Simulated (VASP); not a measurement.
# Mg2CdN2 (P-3m1) in VASP: notebook

The runs below take Mg2CdN2 through single point, with LDA.

All numbers are computed with VASP 6.6.1; they aren't measurements. Logs are shortened: lines on timing, memory, paths and dates and some standing lists are left out, and cuts for length are marked.

### Step 1. The cell of the first run

Symmetry: P-3m1, No. 164, trigonal system. Conventional cell: a = 3.553 Å, b = 3.553 Å, c = 5.505 Å, α = 90.00°, β = 90.00°, γ = 120.00°. Within 2.9 Å of Mg (site symmetry 3m) lie 4 N at 2.09 to 2.10 Å and 3 Mg at 2.66 Å and 3 Cd at 2.80 Å. Within 3.4 Å of Cd (site symmetry -3m) lie 6 N at 2.54 Å and 6 Mg at 2.80 Å. N (site symmetry 3m) has 4 Mg at 2.09 to 2.10 Å and 3 Cd at 2.54 Å within 2.8 Å.

### Step 2. Single point, LDA (strain +0.000 along x and y, -0.080 along z)

The input, INCAR:

```
SYSTEM = Mg2CdN2
PREC = Accurate ; ENCUT = 520
EDIFF = 1E-7 ; ISMEAR = 0
SIGMA = 0.03 ; LREAL = .FALSE.
LASPH = .TRUE. ; NELM = 100
ALGO = Normal ; ISIF = 2
LWAVE = .FALSE. ; LCHARG = .FALSE.
NBANDS = 21
```

The input, KPOINTS:

```
Automatic mesh
0
G
  12 12 6
  0 0 0
```

The input, POSCAR:

```
Mg2CdN2
1.0
    3.5528825911      0.0000000000      0.0000000000
   -1.7764412955      3.0768865806      0.0000000000
    0.0000000000      0.0000000000      5.5051245259
Mg Cd N
2 1 2
Direct
    0.6666666667      0.3333333333      0.1534420000
    0.3333333333      0.6666666667      0.8465580000
    0.0000000000      0.0000000000      0.5000000000
    0.6666666667      0.3333333333      0.7722310000
    0.3333333333      0.6666666667      0.2277690000
```

Potentials or basis: VASP PAW LDA potentials, release 64 (Mg, Cd, N).

The run is started by

```sh
cat potpaw_LDA.64/Mg/POTCAR potpaw_LDA.64/Cd/POTCAR potpaw_LDA.64/N/POTCAR > POTCAR
mpirun -np 1 vasp_std > vasp.out
```

OUTCAR:

```text
SYSTEM = Mg2CdN2
   PREC = Accurate
   ENCUT = 520
   EDIFF = 1E-7
   ISMEAR = 0
   LREAL = .FALSE.
   LASPH = .TRUE.
   NELM = 100
   ISIF = 2

 ion  position               nearest neighbor table
   1  0.667  0.333  0.153-   5 2.09   5 2.09   5 2.09   4 2.10   2 2.66   2 2.66   2 2.66   3 2.80
                             3 2.80   3 2.80
   2  0.333  0.667  0.847-   4 2.09   4 2.09   4 2.09   5 2.10   1 2.66   1 2.66   1 2.66   3 2.80
                             3 2.80   3 2.80
   3  0.000  0.000  0.500-   4 2.54   5 2.54   4 2.54   5 2.54   4 2.54   5 2.54   1 2.80   2 2.80
                             2 2.80   1 2.80   1 2.80   2 2.80
   4  0.667  0.333  0.772-   2 2.09   2 2.09   2 2.09   1 2.10   3 2.54   3 2.54   3 2.54
   5  0.333  0.667  0.228-   1 2.09   1 2.09   1 2.09   2 2.10   3 2.54   3 2.54   3 2.54

  LATTYP: Found a hexagonal cell.
 ALAT       =     3.5528825911
 C/A-ratio  =     1.5494811283

  Lattice vectors:

 A1 = (   3.5528825911,   0.0000000000,   0.0000000000)
 A2 = (  -1.7764412955,   3.0768865806,   0.0000000000)
 A3 = (   0.0000000000,   0.0000000000,   5.5051245259)

Analysis of symmetry for initial positions (statically):
=====================================================================
 Subroutine PRICEL returns:
 Original cell was already a primitive cell.

 Routine SETGRP: Setting up the symmetry group for a
 hexagonal supercell.

 Subroutine GETGRP returns: Found 12 space group operations
 (whereof 12 operations were pure point group operations)
 out of a pool of 24 trial point group operations.

The static configuration has the point symmetry D_3d.

Analysis of symmetry for dynamics (positions and initial velocities):
=====================================================================
 Subroutine PRICEL returns:
 Original cell was already a primitive cell.

 Routine SETGRP: Setting up the symmetry group for a
 hexagonal supercell.

 Subroutine GETGRP returns: Found 12 space group operations
 (whereof 12 operations were pure point group operations)
 out of a pool of 24 trial point group operations.

The dynamic configuration has the point symmetry D_3d.

 Subroutine INISYM returns: Found 12 space group operations
 (whereof 12 operations are pure point group operations),
 and found     1 'primitive' translations

----------------------------------------------------------------------------------------

                                     Primitive cell

  volume of cell :      60.1810

  direct lattice vectors                    reciprocal lattice vectors
     3.552882591  0.000000000  0.000000000     0.281461595  0.162501927  0.000000000
    -1.776441295  3.076886581  0.000000000     0.000000000  0.325003855  0.000000000
     0.000000000  0.000000000  5.505124526     0.000000000  0.000000000  0.181648934

  length of vectors
     3.552882591  3.552882591  5.505124526     0.325003855  0.325003855  0.181648934

  position of ions in fractional coordinates (direct lattice)
     0.666666667  0.333333333  0.153442000
     0.333333333  0.666666667  0.846558000
     0.000000000  0.000000000  0.500000000
     0.666666667  0.333333333  0.772231000
     0.333333333  0.666666667  0.227769000

  ion indices of the primitive-cell ions
   primitive index   ion index
                 1           1
                 2           2
                 3           3
                 4           4
                 5           5

----------------------------------------------------------------------------------------

 KPOINTS: Automatic mesh

Automatic generation of k-mesh.
 Grid dimensions read from file:
 generate k-points for:   12   12    6

 Generating k-lattice:

  Cartesian coordinates                     Fractional coordinates (reciprocal lattice)
     0.023455133  0.013541827  0.000000000     0.083333333  0.000000000  0.000000000
     0.000000000  0.027083655  0.000000000     0.000000000  0.083333333  0.000000000
     0.000000000  0.000000000  0.030274822     0.000000000  0.000000000  0.166666667

  Length of vectors
     0.027083655  0.027083655  0.030274822

  Shift w.r.t. Gamma in fractional coordinates (k-lattice)
     0.000000000  0.000000000  0.000000000

 Subroutine IBZKPT returns following result:
 ===========================================

 Found    100 irreducible k-points:

 Following reciprocal coordinates:
            Coordinates               Weight
  0.000000  0.000000  0.000000      1.000000
  0.083333  0.000000  0.000000      6.000000
  0.166667  0.000000  0.000000      6.000000
  0.250000 -0.000000  0.000000      6.000000
  0.333333  0.000000  0.000000      6.000000
  0.416667 -0.000000  0.000000      6.000000
[... 16 lines left out ...]
  0.166667  0.000000  0.166667      6.000000
  0.000000  0.166667  0.166667      6.000000
 [... further k-points ...]
   k-points           NKPTS =    100   k-points in BZ     NKDIM =    100   number of bands    NBANDS=     21
   number of dos      NEDOS =    301   number of ions     NIONS =      5
   total plane-waves  NPLWV =  32928
   dimension x,y,z NGX =    28 NGY =   28 NGZ =   42
   dimension x,y,z NGXF=    56 NGYF=   56 NGZF=   84
   ions per type =               2   1   2
   NGX,Y,Z   is equivalent  to a cutoff of  13.10, 13.10, 12.68 a.u.
   NGXF,Y,Z  is equivalent  to a cutoff of  26.20, 26.20, 25.37 a.u.
 SYSTEM =  Mg2CdN2
   PREC   = accura    normal or accurate (medium, high low for compatibility)
   ISTART =      0    job   : 0-new  1-cont  2-samecut
   ICHARG =      2    charge: 1-file 2-atom 10-const
   ISPIN  =      1    spin polarized calculation?
   LNONCOLLINEAR =      F non collinear calculations
   LSORBIT =      F    spin-orbit coupling
   LASPH  =      T    aspherical Exc in radial PAW
   ENCUT  =  520.0 eV  38.22 Ry    6.18 a.u.   6.61  6.61 10.24*2*pi/ulx,y,z
   NELM   =    100;   NELMIN=  2; NELMDL= -5     # of ELM steps
   EDIFF  = 0.1E-06   stopping-criterion for ELM
   LREAL  =      F    real-space projection
   EDIFFG = 0.1E-05   stopping-criterion for IOM
   NSW    =      0    number of steps for IOM
   IBRION =     -1    ionic relax: 0-MD 1-quasi-New 2-CG
   NFREE  =      0    steps in history (QN), initial steepest desc. (CG)
   ISIF   =      2    stress and relaxation
   ISYM   =      2    0-nonsym 1-usesym 2-fastsym
   POTIM  = 0.5000    time-step for ionic-motion
   TEBEG  =    0.0;   TEEND  =   0.0 temperature during run
   PSTRESS=    0.0 pullay stress
   NELECT =      26.0000    total number of electrons
   NUPDOWN=      -1.0000    fix difference up-down
   EMIN   =  10.00;   EMAX   =-10.00  energy-range for DOS
   EFERMI =   0.00;   METHOD = LEGACY
   ISMEAR =     0;   SIGMA  =   0.03  broadening in eV -4-tet -1-fermi 0-gaus
   EFERMI_NEDOS =   21; number of points for ismear=-14 and -15
   IALGO  =     38    algorithm
   IMIX   =      4    mixing-type and parameters
     AMIX     =   0.40;   BMIX     =  1.00
     AMIX_MAG =   1.60;   BMIX_MAG =  1.00
  volume/ion in A,a.u.               =      12.04        81.22
  Fermi-wavevector in a.u.,A,eV,Ry     =   1.237598  2.338720 20.839333  1.531648
  Thomas-Fermi vector in A             =   2.372158
   LORBIT       =      0    0 simple, 1 ext, 2 COOP (PROOUT), +10 PAW based schemes
   GGA     = CA    functional components
   LHFCALC =     F    Hartree Fock is set to
   AEXX    =    0.0000 exact exchange contribution
   IVDW    =     0    specifies the selected vdW correction
   LEPSILON=     F    determine dielectric tensor
   LRPA    =     F    only Hartree local field effects (RPA)
 non-spin polarized calculation
 Gauss-broadening in eV      SIGMA  =   0.03
  energy-cutoff  :      520.00
  volume of cell :       60.18
 maximum number of plane-waves:      1648
 NGX is ok and might be reduce to    28

 number of electron      26.0000007 magnetization

 Free energy of the ion-electron system (eV)
  ---------------------------------------------------
  ext. energy  EPLUGINS =         0.00000000
  ---------------------------------------------------
  free energy    TOTEN  =       -25.28487316 eV

  energy without entropy =      -25.28487316  energy(sigma->0) =      -25.28487316

 E-fermi :   3.4249     XC(G=0): -11.4002

 val. band max:        3.2865578453   @ k =   0.0000   0.2500   0.1667
 cond. band min:       3.9992817664   @ k =   0.0000   0.0000   0.0000
 fundamental gap:      0.7127239211
 Fermi energy:         3.4249025571

 k-point     1 :       0.0000    0.0000    0.0000
  band No.  band energies     occupation
      1     -10.3017      2.00000
      2      -8.8504      2.00000
      3      -4.6693      2.00000
      4      -4.4692      2.00000
      5      -4.4692      2.00000
      6      -4.3097      2.00000
[... 13 lines left out ...]
     20      15.1329      0.00000
     21      15.6652      0.00000

 k-point     2 :       0.0833    0.0000    0.0000
  band No.  band energies     occupation
      1     -10.2419      2.00000
      2      -8.8458      2.00000
      3      -4.6413      2.00000
      4      -4.4698      2.00000
      5      -4.4409      2.00000
      6      -4.3194      2.00000
[... 13 lines left out ...]
     20      14.6995      0.00000
     21      14.8349      0.00000

 k-point     3 :       0.1667    0.0000    0.0000
  band No.  band energies     occupation
      1     -10.0706      2.00000
      2      -8.8350      2.00000
      3      -4.5866      2.00000
      4      -4.4740      2.00000
      5      -4.3663      2.00000
      6      -4.3411      2.00000
[... 13 lines left out ...]
     20      13.8960      0.00000
     21      13.9590      0.00000

 k-point     4 :       0.2500   -0.0000    0.0000
  band No.  band energies     occupation
      1      -9.8125      2.00000
      2      -8.8269      2.00000
      3      -4.5937      2.00000
      4      -4.4511      2.00000
      5      -4.3846      2.00000
      6      -4.2459      2.00000
[... 13 lines left out ...]
     20      13.5098      0.00000
     21      13.7082      0.00000

 k-point     5 :       0.3333    0.0000    0.0000
  band No.  band energies     occupation
      1      -9.5119      2.00000
      2      -8.8359      2.00000
      3      -4.6580      2.00000
      4      -4.4350      2.00000
      5      -4.4201      2.00000
      6      -4.1268      2.00000
[... 13 lines left out ...]
     20      13.4336      0.00000
     21      14.1158      0.00000

 k-point     6 :       0.4167   -0.0000    0.0000
  band No.  band energies     occupation
      1      -9.2302      2.00000
      2      -8.8827      2.00000
      3      -4.7303      2.00000
      4      -4.4461      2.00000
      5      -4.4447      2.00000
      6      -4.0351      2.00000
[... 13 lines left out ...]
     20      13.4837      0.00000
     21      14.5304      0.00000

 k-point     7 :       0.5000   -0.0000    0.0000
  band No.  band energies     occupation
      1      -9.0597      2.00000
      2      -8.9616      2.00000
      3      -4.7641      2.00000
      4      -4.4556      2.00000
      5      -4.4526      2.00000
      6      -4.0005      2.00000
[... 13 lines left out ...]
     20      13.5148      0.00000
     21      14.6854      0.00000
[... 291 lines left out ...]
      1     -10.2260      2.00000
      2      -8.9708      2.00000
      3      -4.6449      2.00000
      4      -4.4687      2.00000
      5      -4.4687      2.00000
      6      -4.3104      2.00000
[... 13 lines left out ...]
     20      14.3892      0.00000
     21      14.7252      0.00000

 k-point    21 :       0.0833    0.0000    0.1667
  band No.  band energies     occupation
      1     -10.1692      2.00000
      2      -8.9576      2.00000
      3      -4.6232      2.00000
      4      -4.4693      2.00000
      5      -4.4409      2.00000
      6      -4.3207      2.00000
[... 13 lines left out ...]
     20      14.2254      0.00000
     21      14.5601      0.00000

 k-point    22 :       0.0000    0.0833    0.1667
  band No.  band energies     occupation
      1     -10.1681      2.00000
      2      -8.9600      2.00000
      3      -4.6185      2.00000
      4      -4.4728      2.00000
      5      -4.4400      2.00000
      6      -4.3198      2.00000
[... 13 lines left out ...]
     20      14.2994      0.00000
     21      14.8656      0.00000

 k-point    23 :       0.1667    0.0000    0.1667
  band No.  band energies     occupation
      1     -10.0092      2.00000
      2      -8.9182      2.00000
      3      -4.5930      2.00000
      4      -4.4639      2.00000
      5      -4.3684      2.00000
      6      -4.3417      2.00000
[... 13 lines left out ...]
     20      13.7329      0.00000
     21      13.8860      0.00000

 k-point    24 :       0.0000    0.1667    0.1667
  band No.  band energies     occupation
      1     -10.0000      2.00000
      2      -8.9367      2.00000
      3      -4.5594      2.00000
      4      -4.4839      2.00000
      5      -4.3647      2.00000
      6      -4.3421      2.00000
[... 13 lines left out ...]
     20      13.9911      0.00000
     21      14.0920      0.00000

 [... further k-points ...]

------------------------ aborting loop because EDIFF is reached ----------------------------------------

  FORCE on cell =-STRESS in cart. coord.  units (eV):
  Direction    XX          YY          ZZ          XY          YZ          ZX
  --------------------------------------------------------------------------------------
  -------------------------------------------------------------------------------------
  Total       -1.1074799     -1.1074799      2.2258771     -0.0000000      0.0000000      0.0000000
  in kB      -29.4840360    -29.4840360     59.2587214     -0.0000000      0.0000000      0.0000000
  external PRESSURE =       0.0968832 kB  Pullay stress =       0.0000000 kB

 VOLUME and BASIS-vectors are now :
 -----------------------------------------------------------------------------
  energy-cutoff  :      520.00
  volume of cell :       60.18
      direct lattice vectors                 reciprocal lattice vectors
     3.552882591  0.000000000  0.000000000     0.281461595  0.162501927  0.000000000
    -1.776441295  3.076886581  0.000000000     0.000000000  0.325003855  0.000000000
     0.000000000  0.000000000  5.505124526     0.000000000  0.000000000  0.181648934

 POSITION                                       TOTAL-FORCE (eV/Angst)
 -----------------------------------------------------------------------------------
      1.77644      1.02563      0.84472         0.000000     -0.000000      0.261658
     -0.00000      2.05126      4.66041         0.000000      0.000000     -0.261658
      0.00000      0.00000      2.75256         0.000000      0.000000      0.000000
      1.77644      1.02563      4.25123        -0.000000      0.000000     -0.406264
     -0.00000      2.05126      1.25390         0.000000     -0.000000      0.406264
 -----------------------------------------------------------------------------------
    total drift:                                0.000000     -0.000000      0.000000

  FREE ENERGIE OF THE ION-ELECTRON SYSTEM (eV)
  ---------------------------------------------------
  free  energy   TOTEN  =       -25.2848731582 eV

  energy  without entropy=      -25.2848731582  energy(sigma->0) =      -25.28487316
```

Run time: 62 s. Hardware: 1 thread of AMD EPYC 9R45 (Zen 5), shared host; peak memory 0.22 GiB.

What came out:

```
Free energy            : -25.2849 eV
Pressure               : 0.0 GPa
Largest force          : 0.406 eV/Å
Band gap on the k mesh : 0.71 eV (least direct gap 1.07 eV)
```

Forces in eV/Å, atoms in the order of the input:
```
Mg   0.000  0.000  0.262
Mg   0.000  0.000 -0.262
Cd   0.000  0.000  0.000
N    0.000  0.000 -0.406
N    0.000  0.000  0.406
```

Levels at points of the mesh, in eV from the valence-band top:
| k point | band 11 | band 12 | band 13 | band 14 | band 15 | band 16 |
| --- | --- | --- | --- | --- | --- | --- |
| (0.00, 0.00, 0.00) | -0.65 | -0.65 | -0.36 | 0.71 | 4.02 | 7.49 |
| (0.50, 0.00, 0.00) | -2.03 | -1.09 | -0.26 | 3.79 | 4.30 | 5.00 |
| (0.00, 0.00, 0.50) | -1.02 | -0.28 | -0.28 | 2.97 | 3.28 | 8.06 |
| (0.50, 0.00, 0.50) | -1.37 | -1.09 | -0.55 | 3.12 | 3.27 | 6.63 |

Caveat: the cell differs from its parent crystal (strain +0.000 along x and y, -0.080 along z); the stress differs along the axes, from -3 to 6 GPa; semilocal functionals underestimate gaps, and a narrow one can read as zero. A k mesh can miss the band edges.

### Step 3. Single point, LDA (strain -0.040 along x and y, +0.000 along z)

The input, INCAR:

```
PREC = Accurate
ENCUT = 520
EDIFF = 1E-6
ISMEAR = 0
SIGMA = 0.03
LREAL = F
LASPH = T
NELM = 100
ALGO = Normal
ISIF = 2
LWAVE = F
LCHARG = T
LELF = T
LVHAR = T
NBANDS = 21
```

The input, KPOINTS:

```
regular mesh
0
Gamma
  12 12 6
```

POSCAR: that of step 2 with these lines changed.

```diff
@@ -2,5 +2,5 @@
 1.0
-    3.5528825911      0.0000000000      0.0000000000
-   -1.7764412955      3.0768865806      0.0000000000
-    0.0000000000      0.0000000000      5.5051245259
+    3.4107672875      0.0000000000      0.0000000000
+   -1.7053836437      2.9538111174      0.0000000000
+    0.0000000000      0.0000000000      5.9838310064
 Mg Cd N
```

Potentials or basis: VASP PAW LDA potentials, release 64 (Mg, Cd, N).

The run is started by

```sh
cat potpaw_LDA.64/Mg/POTCAR potpaw_LDA.64/Cd/POTCAR potpaw_LDA.64/N/POTCAR > POTCAR
mpirun -np 1 vasp_std > vasp.out
```

Wall time 61 s (1 thread of AMD EPYC 9R45 (Zen 5), shared host); peak memory 0.23 GiB.

It converged, with:

```yaml
Free_energy: -25.2946 eV
Pressure: 1.8 GPa
Largest_force: 0.230 eV/Å
Band_gap_on_the_k_mesh: 0.73 eV (least direct gap 0.95 eV)
```

Forces on the atoms (eV/Å):
```
Mg   0.000  0.000 -0.057
Mg   0.000  0.000  0.057
Cd   0.000  0.000  0.000
N    0.000  0.000 -0.230
N    0.000  0.000  0.230
```

Stress tensor (GPa, compression positive):
```
 4.54  0.00  0.00
 0.00  4.54  0.00
 0.00  0.00 -3.83
```

Levels at points of the mesh, in eV from the valence-band top:
```csv
k point,band 9,band 10,band 11,band 12,band 13,band 14,band 15,band 16,band 17,band 18
"(0.00, 0.00, 0.00)",-0.59,-0.32,-0.32,-0.22,-0.22,0.73,4.86,7.25,9.81,9.81
"(0.50, 0.00, 0.00)",-3.43,-2.61,-1.41,-0.97,-0.12,3.76,4.23,5.32,7.50,8.66
"(0.00, 0.00, 0.50)",-3.02,-0.52,-0.52,0.00,0.00,3.37,3.53,7.93,9.41,10.11
"(0.50, 0.00, 0.50)",-3.98,-1.46,-0.95,-0.68,-0.56,3.05,3.21,6.97,8.02,8.09
```

Caveat: the cell differs from its parent crystal (strain -0.040 along x and y, +0.000 along z); the stress differs along the axes, from -4 to 5 GPa; semilocal functionals underestimate gaps, and a narrow one can read as zero.

(Continued in part 2 of 2.)
